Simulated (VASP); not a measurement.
# TbMo (Fm-3m) in VASP: notebook

The runs below take TbMo through single point, relaxation of cell and atoms, with PBE.

Everything below comes from runs of VASP 6.6.1. Logs are shortened: lines on timing, memory, paths and dates and some standing lists are left out, and cuts for length are marked.

## (1) The cell of the first run

Symmetry: Fm-3m, No. 225, cubic system. Conventional cell: a = 5.754 Å, b = 5.754 Å, c = 5.754 Å, α = 90.00°, β = 90.00°, γ = 90.00°. Within 3.8 Å of Tb (site symmetry m-3m) lie 6 Mo at 2.88 Å. Within 3.8 Å of Mo (site symmetry m-3m) lie 6 Tb at 2.88 Å.

The cell was generated, and may not be a known phase.

## (2) Single point, PBE

Contents of INCAR:

```
SYSTEM = TbMo
PREC = Accurate ; ENCUT = 690
EDIFF = 1E-6 ; ISMEAR = 0
SIGMA = 0.1 ; LREAL = .False.
LASPH = .True. ; NELM = 300
ALGO = All ; ISIF = 2
LWAVE = .False. ; LCHARG = .True.
GGA = PE ; LVHAR = .True.
NBANDS = 24 ; GGA_COMPAT = .False.
LMAXMIX = 6 ; ISEARCH = 1
KPAR = 4
```

Contents of KPOINTS:

```
Automatic mesh
0
Gamma
  6 6 6
  0 0 0
```

Contents of POSCAR:

```
TbMo
1.0
    0.0000000000      2.8771278636      2.8771278636
    2.8771278636      0.0000000000      2.8771278636
    2.8771278636      2.8771278636      0.0000000000
Tb Mo
1 1
Direct
    0.0000000000      0.0000000000      0.0000000000
    0.5000000000      0.5000000000      0.5000000000
```

Potentials or basis: VASP PAW PBE potentials, release 64 (Tb, Mo_sv).

Run with:

```bash
> cat potpaw_PBE.64/Tb/POTCAR potpaw_PBE.64/Mo_sv/POTCAR > POTCAR
> mpirun -np 4 vasp_std > vasp.out
```

OUTCAR:

```text
SYSTEM = TbMo
   PREC = Accurate
   ENCUT = 690
   EDIFF = 1E-6
   ISMEAR = 0
   LREAL = .False.
   LASPH = .True.
   NELM = 300
   ISIF = 2
   GGA = PE

 ion  position               nearest neighbor table
   1  0.000  0.000  0.000-   2 2.88   2 2.88   2 2.88   2 2.88   2 2.88   2 2.88
   2  0.500  0.500  0.500-   1 2.88   1 2.88   1 2.88   1 2.88   1 2.88   1 2.88

  LATTYP: Found a face centered cubic cell.
 ALAT       =     5.7542557272

  Lattice vectors:

 A1 = (   0.0000000000,   2.8771278636,   2.8771278636)
 A2 = (   2.8771278636,   0.0000000000,   2.8771278636)
 A3 = (   2.8771278636,   2.8771278636,   0.0000000000)

Analysis of symmetry for initial positions (statically):
=====================================================================
 Subroutine PRICEL returns:
 Original cell was already a primitive cell.

 Routine SETGRP: Setting up the symmetry group for a
 face centered cubic supercell.

 Subroutine GETGRP returns: Found 48 space group operations
 (whereof 48 operations were pure point group operations)
 out of a pool of 48 trial point group operations.

The static configuration has the point symmetry O_h .

Analysis of symmetry for dynamics (positions and initial velocities):
=====================================================================
 Subroutine PRICEL returns:
 Original cell was already a primitive cell.

 Routine SETGRP: Setting up the symmetry group for a
 face centered cubic supercell.

 Subroutine GETGRP returns: Found 48 space group operations
 (whereof 48 operations were pure point group operations)
 out of a pool of 48 trial point group operations.

The dynamic configuration has the point symmetry O_h .

 Subroutine INISYM returns: Found 48 space group operations
 (whereof 48 operations are pure point group operations),
 and found     1 'primitive' translations

----------------------------------------------------------------------------------------

                                     Primitive cell

  volume of cell :      47.6330

  direct lattice vectors                    reciprocal lattice vectors
     0.000000000  2.877127864  2.877127864    -0.173784421  0.173784421  0.173784421
     2.877127864  0.000000000  2.877127864     0.173784421 -0.173784421  0.173784421
     2.877127864  2.877127864  0.000000000     0.173784421  0.173784421 -0.173784421

  length of vectors
     4.068873245  4.068873245  4.068873245     0.301003447  0.301003447  0.301003447

  position of ions in fractional coordinates (direct lattice)
     0.000000000  0.000000000  0.000000000
     0.500000000  0.500000000  0.500000000

  ion indices of the primitive-cell ions
   primitive index   ion index
                 1           1
                 2           2

----------------------------------------------------------------------------------------

 KPOINTS: Automatic mesh

Automatic generation of k-mesh.
 Grid dimensions read from file:
 generate k-points for:    6    6    6

 Generating k-lattice:

  Cartesian coordinates                     Fractional coordinates (reciprocal lattice)
    -0.028964070  0.028964070  0.028964070     0.166666667  0.000000000  0.000000000
     0.028964070 -0.028964070  0.028964070     0.000000000  0.166666667  0.000000000
     0.028964070  0.028964070 -0.028964070     0.000000000  0.000000000  0.166666667

  Length of vectors
     0.050167241  0.050167241  0.050167241

  Shift w.r.t. Gamma in fractional coordinates (k-lattice)
     0.000000000  0.000000000  0.000000000

 Subroutine IBZKPT returns following result:
 ===========================================

 Found     16 irreducible k-points:

 Following reciprocal coordinates:
            Coordinates               Weight
  0.000000  0.000000  0.000000      1.000000
  0.166667  0.000000  0.000000      8.000000
  0.333333  0.000000  0.000000      8.000000
  0.500000  0.000000  0.000000      4.000000
  0.166667  0.166667  0.000000      6.000000
  0.333333  0.166667  0.000000     24.000000
[... 8 lines left out ...]
 -0.333333  0.333333  0.166667     24.000000
 -0.333333  0.500000  0.166667     12.000000
   k-points           NKPTS =     16   k-points in BZ     NKDIM =     16   number of bands    NBANDS=     24
   number of dos      NEDOS =    301   number of ions     NIONS =      2
   total plane-waves  NPLWV =  46656
   dimension x,y,z NGX =    36 NGY =   36 NGZ =   36
   dimension x,y,z NGXF=    72 NGYF=   72 NGZF=   72
   ions per type =               1   1
   NGX,Y,Z   is equivalent  to a cutoff of  14.71, 14.71, 14.71 a.u.
   NGXF,Y,Z  is equivalent  to a cutoff of  29.42, 29.42, 29.42 a.u.
 SYSTEM =  TbMo
   PREC   = accura    normal or accurate (medium, high low for compatibility)
   ISTART =      0    job   : 0-new  1-cont  2-samecut
   ICHARG =      2    charge: 1-file 2-atom 10-const
   ISPIN  =      1    spin polarized calculation?
   LNONCOLLINEAR =      F non collinear calculations
   LSORBIT =      F    spin-orbit coupling
   LASPH  =      T    aspherical Exc in radial PAW
   ENCUT  =  690.0 eV  50.71 Ry    7.12 a.u.   8.71  8.71  8.71*2*pi/ulx,y,z
   NELM   =    300;   NELMIN=  2; NELMDL= -5     # of ELM steps
   EDIFF  = 0.1E-05   stopping-criterion for ELM
   LREAL  =      F    real-space projection
   EDIFFG = 0.1E-04   stopping-criterion for IOM
   NSW    =      0    number of steps for IOM
   IBRION =     -1    ionic relax: 0-MD 1-quasi-New 2-CG
   NFREE  =      0    steps in history (QN), initial steepest desc. (CG)
   ISIF   =      2    stress and relaxation
   ISYM   =      2    0-nonsym 1-usesym 2-fastsym
   POTIM  = 0.5000    time-step for ionic-motion
   TEBEG  =    0.0;   TEEND  =   0.0 temperature during run
   PSTRESS=    0.0 pullay stress
   NELECT =      33.0000    total number of electrons
   NUPDOWN=      -1.0000    fix difference up-down
   EMIN   =  10.00;   EMAX   =-10.00  energy-range for DOS
   EFERMI =   0.00;   METHOD = LEGACY
   ISMEAR =     0;   SIGMA  =   0.10  broadening in eV -4-tet -1-fermi 0-gaus
   EFERMI_NEDOS =   21; number of points for ismear=-14 and -15
   IALGO  =     58    algorithm
   IMIX   =      4    mixing-type and parameters
     AMIX     =   0.40;   BMIX     =  1.00
     AMIX_MAG =   1.60;   BMIX_MAG =  1.00
  volume/ion in A,a.u.               =      23.82       160.72
  Fermi-wavevector in a.u.,A,eV,Ry     =   1.448584  2.737427 28.550401  2.098395
  Thomas-Fermi vector in A             =   2.566408
   LORBIT       =      0    0 simple, 1 ext, 2 COOP (PROOUT), +10 PAW based schemes
   GGA     = PE    functional components
   LHFCALC =     F    Hartree Fock is set to
   AEXX    =    0.0000 exact exchange contribution
   IVDW    =     0    specifies the selected vdW correction
   LEPSILON=     F    determine dielectric tensor
   LRPA    =     F    only Hartree local field effects (RPA)
 non-spin polarized calculation
 Gauss-broadening in eV      SIGMA  =   0.10
  energy-cutoff  :      690.00
  volume of cell :       47.63
 maximum number of plane-waves:      1980
   NGX = 17   NGY = 17   NGZ = 17

 number of electron      33.0000001 magnetization

 Free energy of the ion-electron system (eV)
  ---------------------------------------------------
  ext. energy  EPLUGINS =         0.00000000
  ---------------------------------------------------
  free energy    TOTEN  =       -12.93616974 eV

  energy without entropy =      -12.76598435  energy(sigma->0) =      -12.85107704

 E-fermi :   5.0468     XC(G=0): -11.1948

 val. band max:        5.0446729635   @ k =   0.5000   0.3333   0.1667
 cond. band min:       5.0552548535   @ k =   0.1667   0.1667   0.0000
 fundamental gap:      0.0105818899
 Fermi energy:         5.0467518254

 k-point     1 :       0.0000    0.0000    0.0000
  band No.  band energies     occupation
      1     -55.2390      2.00000
      2     -37.9467      2.00000
      3     -29.3736      2.00000
      4     -29.3736      2.00000
      5     -29.3736      2.00000
      6     -14.9664      2.00000
[... 16 lines left out ...]
     23      11.4544      0.00000
     24      11.4544      0.00000

 k-point     2 :       0.1667    0.0000    0.0000
  band No.  band energies     occupation
      1     -55.2384      2.00000
      2     -37.9465      2.00000
      3     -29.3740      2.00000
      4     -29.3739      2.00000
      5     -29.3739      2.00000
      6     -15.0450      2.00000
[... 16 lines left out ...]
     23      10.8674      0.00000
     24      10.9005      0.00000

 k-point     3 :       0.3333    0.0000    0.0000
  band No.  band energies     occupation
      1     -55.2374      2.00000
      2     -37.9460      2.00000
      3     -29.3748      2.00000
      4     -29.3744      2.00000
      5     -29.3744      2.00000
      6     -15.1966      2.00000
[... 16 lines left out ...]
     23       8.9525      0.00000
     24       8.9525      0.00000

 k-point     4 :       0.5000    0.0000    0.0000
  band No.  band energies     occupation
      1     -55.2369      2.00000
      2     -37.9458      2.00000
      3     -29.3752      2.00000
      4     -29.3747      2.00000
      5     -29.3747      2.00000
      6     -15.2699      2.00000
[... 16 lines left out ...]
     23       7.3740      0.00000
     24       7.5059      0.00000

 k-point     5 :       0.1667    0.1667    0.0000
  band No.  band energies     occupation
      1     -55.2383      2.00000
      2     -37.9457      2.00000
      3     -29.3774      2.00000
      4     -29.3774      2.00000
      5     -29.3712      2.00000
      6     -15.0776      2.00000
[... 235 lines left out ...]
 k-point    14 :       0.5000    0.3333    0.1667
  band No.  band energies     occupation
      1     -55.2368      2.00000
      2     -37.9405      2.00000
      3     -29.3897      2.00000
      4     -29.3862      2.00000
      5     -29.3758      2.00000
      6     -15.1868      2.00000
[... 16 lines left out ...]
     23       9.0556      0.00000
     24       9.0779      0.00000

 k-point    15 :      -0.3333    0.3333    0.1667
  band No.  band energies     occupation
      1     -55.2364      2.00000
      2     -37.9389      2.00000
      3     -29.3931      2.00000
      4     -29.3930      2.00000
      5     -29.3740      2.00000
      6     -15.1756      2.00000
[... 16 lines left out ...]
     23       8.3738      0.00000
     24       8.6211      0.00000

 k-point    16 :      -0.3333    0.5000    0.1667
  band No.  band energies     occupation
      1     -55.2363      2.00000
      2     -37.9358      2.00000
      3     -29.4043      2.00000
      4     -29.3939      2.00000
      5     -29.3775      2.00000
      6     -15.1376      2.00000
[... 16 lines left out ...]
     23       8.8661      0.00000
     24       9.4602      0.00000

------------------------ aborting loop because EDIFF is reached ----------------------------------------

  FORCE on cell =-STRESS in cart. coord.  units (eV):
  Direction    XX          YY          ZZ          XY          YZ          ZX
  --------------------------------------------------------------------------------------
  -------------------------------------------------------------------------------------
  Total       -2.2127949     -2.2127949     -2.2127949     -0.0000000      0.0000000     -0.0000000
  in kB      -74.4293553    -74.4293553    -74.4293553     -0.0000000      0.0000000     -0.0000000
  external PRESSURE =     -74.4293553 kB  Pullay stress =       0.0000000 kB

 VOLUME and BASIS-vectors are now :
 -----------------------------------------------------------------------------
  energy-cutoff  :      690.00
  volume of cell :       47.63
      direct lattice vectors                 reciprocal lattice vectors
     0.000000000  2.877127864  2.877127864    -0.173784421  0.173784421  0.173784421
     2.877127864  0.000000000  2.877127864     0.173784421 -0.173784421  0.173784421
     2.877127864  2.877127864  0.000000000     0.173784421  0.173784421 -0.173784421

 POSITION                                       TOTAL-FORCE (eV/Angst)
 -----------------------------------------------------------------------------------
      0.00000      0.00000      0.00000        -0.000000      0.000000     -0.000000
      2.87713      2.87713      2.87713         0.000000     -0.000000      0.000000
 -----------------------------------------------------------------------------------
    total drift:                                0.000000      0.000000      0.000000

  FREE ENERGIE OF THE ION-ELECTRON SYSTEM (eV)
  ---------------------------------------------------
  free  energy   TOTEN  =       -12.9361697374 eV

  energy  without entropy=      -12.7659942481  energy(sigma->0) =      -12.85108199
```

Run time: 99 s. Hardware: 4 MPI ranks of Intel Xeon Platinum 8488C (Sapphire Rapids), shared host; peak memory 0.24 GiB.

Results:

```yaml
Free_energy: -12.9362 eV
Pressure: -7.4 GPa
Band_gap_on_the_k_mesh: zero (an odd number of electrons rules out a gap without spin polarisation)
```

Caveat: the cell stands under tension; spin-orbit coupling is left out, which moves the levels of the heavy elements; semilocal functionals describe open f shells poorly, which spoils levels, moments and volumes. Spin polarisation is off, so any magnetic state and its effect on volume and gap are missing.

## (3) Relaxation of cell and atoms, PBE

Contents of INCAR:

```
ALGO = All
EDIFF = 1E-7
EDIFFG = -0.01
ENCUT = 690
GGA = PE
GGA_COMPAT = False
IBRION = 2
ISEARCH = 1
ISIF = 3
ISMEAR = 0
KPAR = 4
LASPH = True
LCHARG = False
LMAXMIX = 6
LREAL = False
LWAVE = False
NELM = 300
NELMIN = 4
NSW = 100
PREC = Accurate
SIGMA = 0.1
```

Contents of KPOINTS:

```
k-points
0
Gamma
  16 16 16
```

POSCAR is that of step 2.

Potentials or basis: VASP PAW PBE potentials, release 64 (Tb, Mo_sv).

Run with:

```bash
> cat potpaw_PBE.64/Tb/POTCAR potpaw_PBE.64/Mo_sv/POTCAR > POTCAR
> mpirun -np 4 vasp_std > vasp.out
```

OUTCAR:

```text
EDIFF = 1E-7
   EDIFFG = -0.01
   ENCUT = 690
   GGA = PE
   IBRION = 2
   ISIF = 3
   ISMEAR = 0
   LASPH = True
   LREAL = False
   NELM = 300
   NELMIN = 4
   NSW = 100
   PREC = Accurate

 ion  position               nearest neighbor table
   1  0.000  0.000  0.000-   2 2.88   2 2.88   2 2.88   2 2.88   2 2.88   2 2.88
   2  0.500  0.500  0.500-   1 2.88   1 2.88   1 2.88   1 2.88   1 2.88   1 2.88

  LATTYP: Found a face centered cubic cell.
 ALAT       =     5.7542557272

  Lattice vectors:

 A1 = (   0.0000000000,   2.8771278636,   2.8771278636)
 A2 = (   2.8771278636,   0.0000000000,   2.8771278636)
 A3 = (   2.8771278636,   2.8771278636,   0.0000000000)

Analysis of symmetry for initial positions (statically):
=====================================================================
 Subroutine PRICEL returns:
 Original cell was already a primitive cell.

 Routine SETGRP: Setting up the symmetry group for a
 face centered cubic supercell.

 Subroutine GETGRP returns: Found 48 space group operations
 (whereof 48 operations were pure point group operations)
 out of a pool of 48 trial point group operations.

The static configuration has the point symmetry O_h .

Analysis of symmetry for dynamics (positions and initial velocities):
=====================================================================
[... 167 lines left out ...]
  Total       -2.1995823     -2.1995823     -2.1995823      0.0000000     -0.0000000     -0.0000000
  in kB      -73.9849387    -73.9849387    -73.9849387      0.0000000     -0.0000000     -0.0000000
  external PRESSURE =     -73.9849387 kB  Pullay stress =       0.0000000 kB
[... 59 lines left out ...]
--------------------------------------- Ionic step        3  -------------------------------------------

 number of electron      33.0000002 magnetization

 Free energy of the ion-electron system (eV)
  ---------------------------------------------------
  ext. energy  EPLUGINS =         0.00000000
  ---------------------------------------------------
  free energy    TOTEN  =       -13.07849647 eV

  energy without entropy =      -12.92063707  energy(sigma->0) =      -12.99956677

 E-fermi :   6.0858     XC(G=0): -11.8452

 val. band max:        6.0849476829   @ k =  -0.3125   0.1875   0.0000
 cond. band min:       6.0861944537   @ k =  -0.2500   0.3125   0.0625
 fundamental gap:      0.0012467708
 Fermi energy:         6.0857581855

 k-point     1 :       0.0000    0.0000    0.0000
  band No.  band energies     occupation
      1     -54.1629      2.00000
      2     -36.8336      2.00000
      3     -28.3294      2.00000
      4     -28.3294      2.00000
      5     -28.3294      2.00000
      6     -13.8328      2.00000
[... 541 lines left out ...]
     19       6.1066      0.76904
     20       6.1296      0.53592

 [... further k-points ...]

------------------------ aborting loop because EDIFF is reached ----------------------------------------

  FORCE on cell =-STRESS in cart. coord.  units (eV):
  Direction    XX          YY          ZZ          XY          YZ          ZX
  --------------------------------------------------------------------------------------
  -------------------------------------------------------------------------------------
  Total        0.0009469      0.0009469      0.0009469     -0.0000000     -0.0000000      0.0000000
  in kB        0.0360707      0.0360707      0.0360707     -0.0000000     -0.0000000      0.0000000
  external PRESSURE =       0.0360707 kB  Pullay stress =       0.0000000 kB
[... 17 lines left out ...]
  FREE ENERGIE OF THE ION-ELECTRON SYSTEM (eV)
  ---------------------------------------------------
  free  energy   TOTEN  =       -13.0784964712 eV

  energy  without entropy=      -12.9206365641  energy(sigma->0) =      -12.99956652

 reached required accuracy - stopping structural energy minimisation
```

OSZICAR:

```text
N       E                     dE             d eps       ncg     rms           ort
[... 607 lines left out ...]
CGA: 158    -0.130784958433E+02   -0.37925E-07   -0.66564E-07  2900   0.207E-05  -0.552E-06
CGA: 159    -0.130784960425E+02   -0.19924E-06   -0.19882E-06  2900   0.171E-05  -0.178E-06
CGA: 160    -0.130784962309E+02   -0.18840E-06   -0.18617E-06  2900   0.182E-05   0.144E-07
 trl 161    -0.130784962108E+02    0.20087E-07   -0.22107E-06  2900   0.184E-05  -0.280E-05
SDA: 162    -0.130784964313E+02   -0.20035E-06   -0.22107E-06  2900   0.439E-05  -0.614E-06
 trl 163    -0.130784964771E+02   -0.45827E-07   -0.51659E-07  2900   0.439E-05   0.112E-05
CGA: 164    -0.130784964712E+02   -0.39906E-07   -0.51659E-07  2900   0.512E-06  -0.238E-10
   3 F= -.13078496E+02 E0= -.12999567E+02  d E =-.143038E+00
```

It took 32 min on 4 MPI ranks of Intel Xeon Platinum 8259CL at 2.50GHz (Skylake/Cascade Lake), shared host; peak memory 0.62 GiB.

Results:

| Item | Value |
| --- | --- |
| Free energy | -13.0785 eV |
| Relaxed volume | 21.03 Å³/atom |
| Relaxed cell | a = 3.904 Å, b = 3.904 Å, c = 3.904 Å, α = 60.00°, β = 60.00°, γ = 60.00° |
| Space group after relaxing (to 0.1 Å) | Fm-3m (No. 225) |
| Energy gained by relaxing | 71.5 meV/atom |
| Ionic steps | 3 |
| Pressure after relaxing | 0.0 GPa |
| Band gap on the k mesh | zero (an odd number of electrons rules out a gap without spin polarisation) |

The path:
```csv
step,energy change (eV),largest force (eV/Å),pressure (GPa),volume (Å³)
1,0.0000,0.0000,-7.40,47.63
2,-0.1268,0.0000,3.29,40.45
3,-0.1430,0.0000,0.00,42.06
```

Final structure:
```
Tb Mo
1.0
     0.00000    2.76023    2.76023
     2.76023    0.00000    2.76023
     2.76023    2.76023    0.00000
Tb Mo
1 1
Direct
  0.00000 0.00000 0.00000
  0.50000 0.50000 0.50000
```

Levels at points of the mesh, in eV from the Fermi level:
```
           k point  band 13  band 14  band 15  band 16  band 17  band 18  band 19  band 20
(0.00, 0.00, 0.00)    -1.93    -1.93    -0.22    -0.11    -0.11    -0.11     0.02     0.02
(0.50, 0.00, 0.00)    -0.54    -0.54    -0.14     0.02     0.03     0.76     0.76     1.49
(0.50, 0.50, 0.00)    -0.17    -0.11    -0.09    -0.09    -0.06    -0.06    -0.03     0.99
```

Caveat: spin-orbit coupling is left out, which moves the levels of the heavy elements; semilocal functionals describe open f shells poorly, which spoils levels, moments and volumes.
